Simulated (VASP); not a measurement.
# TiCo2 (Fd-3m) in VASP: further runs, part 2 of 2

VASP 6.6.1. Earlier steps stand in the parts before.

## 3. Single point, LDA

This run uses another cell than the first one, of 11.38 Å³/atom.

Contents of INCAR:

```
SYSTEM = TiCo2
PREC     = Accurate       ! precision mode
ENCUT    = 550            ! plane-wave cutoff, eV
EDIFF    = 1E-6           ! SCF threshold, eV
ISMEAR   = 0              ! smearing method
SIGMA    = 0.1            ! smearing width, eV
LREAL    = .FALSE.        ! projectors in reciprocal space
LASPH    = .TRUE.         ! aspherical terms in the spheres
NELM     = 300            ! most SCF steps
ALGO     = All            ! electronic algorithm
ISIF     = 2              ! what is computed and relaxed
LWAVE    = .FALSE.        ! write WAVECAR
LCHARG   = .TRUE.         ! write CHGCAR
LVHAR    = .TRUE.       
NBANDS   = 39             ! bands
GGA_COMPAT= .FALSE.      
ISEARCH  = 1            
KPAR     = 4
```

Contents of KPOINTS:

```
Automatic mesh
0
G
  10 10 10
  0 0 0
```

Contents of POSCAR:

```
TiCo2
1.0
    0.0000000000      3.2437359274      3.2437359274
    3.2437359274      0.0000000000      3.2437359274
    3.2437359274      3.2437359274      0.0000000000
Ti Co
2 4
Direct
    0.5000000000      0.5000000000      0.5000000000
    0.7500000000      0.7500000000      0.7500000000
    0.1250000000      0.1250000000      0.1250000000
    0.6250000000      0.1250000000      0.1250000000
    0.1250000000      0.1250000000      0.6250000000
    0.1250000000      0.6250000000      0.1250000000
```

Potentials or basis: VASP PAW LDA potentials, release 64 (Ti_sv, Co).

Run with:

```console
cat potpaw_LDA.64/Ti_sv/POTCAR potpaw_LDA.64/Co/POTCAR > POTCAR
mpirun -np 4 vasp_std > vasp.out
```

OUTCAR:

```text
SYSTEM = TiCo2
   PREC = Accurate
   ENCUT = 550
   EDIFF = 1E-6
   ISMEAR = 0
   LREAL = .FALSE.
   LASPH = .TRUE.
   NELM = 300
   ISIF = 2

 ion  position               nearest neighbor table
   1  0.500  0.500  0.500-   3 2.69   5 2.69   6 2.69   3 2.69   4 2.69   5 2.69   3 2.69   4 2.69
                             6 2.69   4 2.69   5 2.69   6 2.69   2 2.81   2 2.81   2 2.81   2 2.81
   2  0.750  0.750  0.750-   4 2.69   5 2.69   6 2.69   3 2.69   4 2.69   6 2.69   3 2.69   4 2.69
                             5 2.69   3 2.69   5 2.69   6 2.69   1 2.81   1 2.81   1 2.81   1 2.81
   3  0.125  0.125  0.125-   4 2.29   5 2.29   6 2.29   5 2.29   6 2.29   4 2.29   1 2.69   2 2.69
                             1 2.69   2 2.69   1 2.69   2 2.69
   4  0.625  0.125  0.125-   3 2.29   5 2.29   6 2.29   3 2.29   5 2.29   6 2.29   2 2.69   1 2.69
                             1 2.69   2 2.69   2 2.69   1 2.69
   5  0.125  0.125  0.625-   3 2.29   3 2.29   4 2.29   6 2.29   6 2.29   4 2.29   1 2.69   2 2.69
                             1 2.69   2 2.69   1 2.69   2 2.69
   6  0.125  0.625  0.125-   3 2.29   5 2.29   3 2.29   4 2.29   5 2.29   4 2.29   2 2.69   1 2.69
                             2 2.69   2 2.69   1 2.69   1 2.69

  LATTYP: Found a face centered cubic cell.
 ALAT       =     6.4874718548

  Lattice vectors:

 A1 = (   0.0000000000,   3.2437359274,   3.2437359274)
[... 196 lines left out ...]
      1     -45.3928      2.00000
      2     -45.2646      2.00000
      3     -22.1105      2.00000
      4     -22.1105      2.00000
      5     -22.1105      2.00000
      6     -21.8523      2.00000
[... 997 lines left out ...]
     38      13.2033      0.00000
     39      13.3967      0.00000

 [... further k-points ...]

------------------------ aborting loop because EDIFF is reached ----------------------------------------

  FORCE on cell =-STRESS in cart. coord.  units (eV):
  Direction    XX          YY          ZZ          XY          YZ          ZX
  --------------------------------------------------------------------------------------
  -------------------------------------------------------------------------------------
  Total       -0.2481404     -0.2481404     -0.2481404      0.0000000      0.0000000      0.0000000
  in kB       -5.8242702     -5.8242702     -5.8242702      0.0000000      0.0000000      0.0000000
  external PRESSURE =      -5.8242702 kB  Pullay stress =       0.0000000 kB

 VOLUME and BASIS-vectors are now :
 -----------------------------------------------------------------------------
  energy-cutoff  :      550.00
  volume of cell :       68.26
      direct lattice vectors                 reciprocal lattice vectors
     0.000000000  3.243735927  3.243735927    -0.154143251  0.154143251  0.154143251
     3.243735927  0.000000000  3.243735927     0.154143251 -0.154143251  0.154143251
     3.243735927  3.243735927  0.000000000     0.154143251  0.154143251 -0.154143251

 POSITION                                       TOTAL-FORCE (eV/Angst)
 -----------------------------------------------------------------------------------
      3.24374      3.24374      3.24374        -0.000000     -0.000000     -0.000000
      4.86560      4.86560      4.86560         0.000000      0.000000      0.000000
      0.81093      0.81093      0.81093         0.000000      0.000000     -0.000000
      0.81093      2.43280      2.43280         0.000000     -0.000000      0.000000
      2.43280      2.43280      0.81093         0.000000     -0.000000     -0.000000
      2.43280      0.81093      2.43280         0.000000     -0.000000      0.000000
 -----------------------------------------------------------------------------------
    total drift:                                0.000000      0.000000      0.000000

  FREE ENERGIE OF THE ION-ELECTRON SYSTEM (eV)
  ---------------------------------------------------
  free  energy   TOTEN  =       -52.1139197831 eV

  energy  without entropy=      -52.0741315973  energy(sigma->0) =      -52.09402569
```

OSZICAR:

```text
N       E                     dE             d eps       ncg     rms           ort
DAV:   1     0.605442504838E+03    0.60544E+03   -0.30745E+04  1833   0.231E+03
DAV:   2     0.116025833858E+02   -0.59384E+03   -0.57651E+03  1833   0.517E+02
DAV:   3    -0.530004213387E+02   -0.64603E+02   -0.61534E+02  1833   0.183E+02
DAV:   4    -0.598075978708E+02   -0.68072E+01   -0.66743E+01  1833   0.450E+01
DAV:   5    -0.601034117982E+02   -0.29581E+00   -0.29570E+00  1833   0.833E+00
SDA:   6    -0.372114887471E+02    0.22892E+02   -0.29570E+00  1833   0.148E+03   0.000E+00
CGA:   7    -0.482684202684E+02   -0.11057E+02   -0.10859E+02  1833   0.222E+02   0.141E+01
CGA:   8    -0.506827094107E+02   -0.24143E+01   -0.21273E+01  1833   0.328E+01   0.164E+01
CGA:   9    -0.515487060645E+02   -0.86600E+00   -0.88817E+00  1833   0.238E+01  -0.181E+00
CGA:  10    -0.517868897475E+02   -0.23818E+00   -0.23477E+00  1833   0.164E+01   0.164E-01
CGA:  11    -0.519866928190E+02   -0.19980E+00   -0.19942E+00  1833   0.340E+00  -0.132E-02
CGA:  12    -0.520571758452E+02   -0.70483E-01   -0.70431E-01  1833   0.187E+00   0.169E-02
[... 24 lines left out ...]
CGA:  37    -0.521139190813E+02   -0.11777E-05   -0.11784E-05  1833   0.216E-05   0.166E-08
CGA:  38    -0.521139197831E+02   -0.70182E-06   -0.70199E-06  1833   0.371E-05  -0.373E-08
   1 F= -.52113920E+02 E0= -.52094026E+02  d E =-.397882E-01
```

Run time: 91 s. Hardware: 4 MPI ranks of Intel Xeon 6975P-C (Granite Rapids), shared host; peak memory 0.35 GiB.

What came out:

```
Free energy            : -52.1139 eV
Pressure               : -0.6 GPa
Band gap on the k mesh : zero (bands 30 and 31 overlap by 0.81 eV)
```

Caveat: the run has no spin polarisation.

## 4. Single point, LDA

This run uses another cell than the first one, of 11.42 Å³/atom.

Contents of INCAR:

```
SYSTEM = TiCo2
PREC = Accurate ; ENCUT = 550
EDIFF = 1E-6 ; ISMEAR = -1
SIGMA = 0.15 ; LREAL = .False.
LASPH = .True. ; NELM = 300
ALGO = All ; ISIF = 2
LWAVE = .False. ; LCHARG = .False.
NBANDS = 39 ; GGA_COMPAT = .False.
ISEARCH = 1 ; KPAR = 4
```

Contents of KPOINTS:

```
regular mesh
0
Gamma
  10 10 10
  0 0 0
```

POSCAR: that of step 3 with these lines changed.

```diff
@@ -2,5 +2,5 @@
 1.0
-    0.0000000000      3.2437359274      3.2437359274
-    3.2437359274      0.0000000000      3.2437359274
-    3.2437359274      3.2437359274      0.0000000000
+    0.0000000000      3.2474172319      3.2474172319
+    3.2474172319      0.0000000000      3.2474172319
+    3.2474172319      3.2474172319      0.0000000000
 Ti Co
```

Potentials or basis: VASP PAW LDA potentials, release 64 (Ti_sv, Co).

Run with:

```console
cat potpaw_LDA.64/Ti_sv/POTCAR potpaw_LDA.64/Co/POTCAR > POTCAR
mpirun -np 4 vasp_std > vasp.out
```

OUTCAR:

```text
SYSTEM = TiCo2
   PREC = Accurate
   ENCUT = 550
   EDIFF = 1E-6
   ISMEAR = -1
   LREAL = .False.
   LASPH = .True.
   NELM = 300
   ISIF = 2

 ion  position               nearest neighbor table
   1  0.500  0.500  0.500-   3 2.69   4 2.69   5 2.69   6 2.69   4 2.69   5 2.69   3 2.69   4 2.69
                             6 2.69   5 2.69   6 2.69   3 2.69   2 2.81   2 2.81   2 2.81   2 2.81
   2  0.750  0.750  0.750-   4 2.69   5 2.69   6 2.69   3 2.69   4 2.69   6 2.69   3 2.69   4 2.69
                             5 2.69   3 2.69   5 2.69   6 2.69   1 2.81   1 2.81   1 2.81   1 2.81
   3  0.125  0.125  0.125-   4 2.30   5 2.30   6 2.30   5 2.30   6 2.30   4 2.30   1 2.69   2 2.69
                             1 2.69   2 2.69   1 2.69   2 2.69
   4  0.625  0.125  0.125-   3 2.30   5 2.30   6 2.30   3 2.30   5 2.30   6 2.30   1 2.69   2 2.69
                             2 2.69   1 2.69   2 2.69   1 2.69
   5  0.125  0.125  0.625-   3 2.30   3 2.30   4 2.30   6 2.30   6 2.30   4 2.30   1 2.69   2 2.69
                             1 2.69   2 2.69   1 2.69   2 2.69
   6  0.125  0.625  0.125-   3 2.30   5 2.30   3 2.30   4 2.30   5 2.30   4 2.30   1 2.69   2 2.69
                             1 2.69   2 2.69   1 2.69   2 2.69

  LATTYP: Found a face centered cubic cell.
 ALAT       =     6.4948344638

  Lattice vectors:

 A1 = (   0.0000000000,   3.2474172319,   3.2474172319)
 A2 = (   3.2474172319,   0.0000000000,   3.2474172319)
 A3 = (   3.2474172319,   3.2474172319,   0.0000000000)

Analysis of symmetry for initial positions (statically):
=====================================================================
 Subroutine PRICEL returns:
 Original cell was already a primitive cell.

 Routine SETGRP: Setting up the symmetry group for a
 face centered cubic supercell.

 Subroutine GETGRP returns: Found 48 space group operations
 (whereof 24 operations were pure point group operations)
 out of a pool of 48 trial point group operations.

The static configuration has the point symmetry T_d .
 The point group associated with its full space group is O_h .

Analysis of symmetry for dynamics (positions and initial velocities):
=====================================================================
 Subroutine PRICEL returns:
[... 144 lines left out ...]
   LHFCALC =     F    Hartree Fock is set to
   AEXX    =    0.0000 exact exchange contribution
   IVDW    =     0    specifies the selected vdW correction
   LEPSILON=     F    determine dielectric tensor
   LRPA    =     F    only Hartree local field effects (RPA)
 non-spin polarized calculation
  energy-cutoff  :      550.00
  volume of cell :       68.49
 maximum number of plane-waves:      2044
   NGX = 17   NGY = 17   NGZ = 17

 number of electron      60.0000014 magnetization

 Free energy of the ion-electron system (eV)
  ---------------------------------------------------
  ext. energy  EPLUGINS =         0.00000000
  ---------------------------------------------------
  free energy    TOTEN  =       -52.38450240 eV

  energy without entropy =      -51.79464226  energy(sigma->0) =      -52.08957233

 E-fermi :  10.8713     XC(G=0): -13.6269

 val. band max:       10.8688628357   @ k =   0.5000   0.5000   0.0000
 cond. band min:      10.8718648588   @ k =   0.5000   0.4000   0.1000
 fundamental gap:      0.0030020231
 Fermi energy:        10.8712813919

 k-point     1 :       0.0000    0.0000    0.0000
  band No.  band energies     occupation
      1     -45.4155      2.00000
      2     -45.2890      2.00000
      3     -22.1327      2.00000
      4     -22.1327      2.00000
      5     -22.1327      2.00000
      6     -21.8771      2.00000
[... 997 lines left out ...]
     38      13.1595      0.00000
     39      13.3888      0.00000

 [... further k-points ...]

------------------------ aborting loop because EDIFF is reached ----------------------------------------

  FORCE on cell =-STRESS in cart. coord.  units (eV):
  Direction    XX          YY          ZZ          XY          YZ          ZX
  --------------------------------------------------------------------------------------
  -------------------------------------------------------------------------------------
  Total       -0.2221740     -0.2221740     -0.2221740      0.0000000     -0.0000000      0.0000000
  in kB       -5.1970829     -5.1970829     -5.1970829      0.0000000     -0.0000000      0.0000000
  external PRESSURE =      -5.1970829 kB  Pullay stress =       0.0000000 kB

 VOLUME and BASIS-vectors are now :
 -----------------------------------------------------------------------------
  energy-cutoff  :      550.00
  volume of cell :       68.49
      direct lattice vectors                 reciprocal lattice vectors
     0.000000000  3.247417232  3.247417232    -0.153968512  0.153968512  0.153968512
     3.247417232  0.000000000  3.247417232     0.153968512 -0.153968512  0.153968512
     3.247417232  3.247417232  0.000000000     0.153968512  0.153968512 -0.153968512

 POSITION                                       TOTAL-FORCE (eV/Angst)
 -----------------------------------------------------------------------------------
      3.24742      3.24742      3.24742         0.000000      0.000000      0.000000
      4.87113      4.87113      4.87113        -0.000000     -0.000000     -0.000000
      0.81185      0.81185      0.81185        -0.000000     -0.000000     -0.000000
      0.81185      2.43556      2.43556        -0.000000     -0.000000      0.000000
      2.43556      2.43556      0.81185        -0.000000     -0.000000      0.000000
      2.43556      0.81185      2.43556        -0.000000     -0.000000     -0.000000
 -----------------------------------------------------------------------------------
    total drift:                                0.000000      0.000000      0.000000

  FREE ENERGIE OF THE ION-ELECTRON SYSTEM (eV)
  ---------------------------------------------------
  free  energy   TOTEN  =       -52.3845024021 eV

  energy  without entropy=      -51.7946097688  energy(sigma->0) =      -52.08955609
```

OSZICAR:

```text
N       E                     dE             d eps       ncg     rms           ort
DAV:   1     0.600423504367E+03    0.60042E+03   -0.30405E+04  1833   0.229E+03
DAV:   2     0.107491325153E+02   -0.58967E+03   -0.57225E+03  1833   0.513E+02
DAV:   3    -0.533451693259E+02   -0.64094E+02   -0.60922E+02  1833   0.182E+02
DAV:   4    -0.600990689246E+02   -0.67539E+01   -0.66150E+01  1833   0.450E+01
DAV:   5    -0.604008790928E+02   -0.30181E+00   -0.30173E+00  1833   0.843E+00
SDA:   6    -0.370752486142E+02    0.23326E+02   -0.30173E+00  1833   0.155E+03   0.000E+00
CGA:   7    -0.484658063125E+02   -0.11391E+02   -0.11153E+02  1833   0.222E+02   0.176E+01
CGA:   8    -0.509319152591E+02   -0.24661E+01   -0.21625E+01  1833   0.332E+01   0.173E+01
CGA:   9    -0.518003813644E+02   -0.86847E+00   -0.87970E+00  1833   0.250E+01  -0.940E-01
CGA:  10    -0.520436688655E+02   -0.24329E+00   -0.23983E+00  1833   0.166E+01   0.176E-01
CGA:  11    -0.522529418107E+02   -0.20927E+00   -0.20878E+00  1833   0.354E+00  -0.202E-02
CGA:  12    -0.523239574720E+02   -0.71016E-01   -0.70977E-01  1833   0.224E+00   0.188E-02
[... 26 lines left out ...]
CGA:  39    -0.523845019962E+02   -0.13918E-05   -0.13904E-05  1833   0.337E-05   0.994E-08
CGA:  40    -0.523845024021E+02   -0.40583E-06   -0.40541E-06  1833   0.376E-05  -0.114E-08
   1 F= -.52384502E+02 E0= -.52089556E+02  d E =-.589893E+00
```

It took 85 s on 4 MPI ranks of AMD EPYC 7R43 (Zen 3), shared host; peak memory 0.32 GiB.

Results:

```yaml
Free_energy: -52.3845 eV
Pressure: -0.5 GPa
Band_gap_on_the_k_mesh: zero (bands 30 and 31 overlap by 0.84 eV)
```

Caveat: the run has no spin polarisation.

## 5. Summary

```tsv
cell	smearing	gap on the mesh (eV)	pressure (GPa)
a = 4.562 Å, angles 60.0°, 6 atoms	fermi-dirac 0.15 eV	none	4.6
a = 4.587 Å, angles 60.0°, 6 atoms	gaussian 0.1 eV	none	-0.6
a = 4.593 Å, angles 60.0°, 6 atoms	fermi-dirac 0.15 eV	none	-0.5
```

Alike in all rows: task single point; level LDA; potentials or basis VASP PAW LDA potentials, release 64 (Ti_sv, Co); no spin polarisation; k mesh 10 × 10 × 10; cutoff (eV) 550.

Caveats: the run has no spin polarisation; the cell stands under pressure (at least some runs).

Total energies depend on the potentials used, so only differences within one code and one set of settings carry meaning.
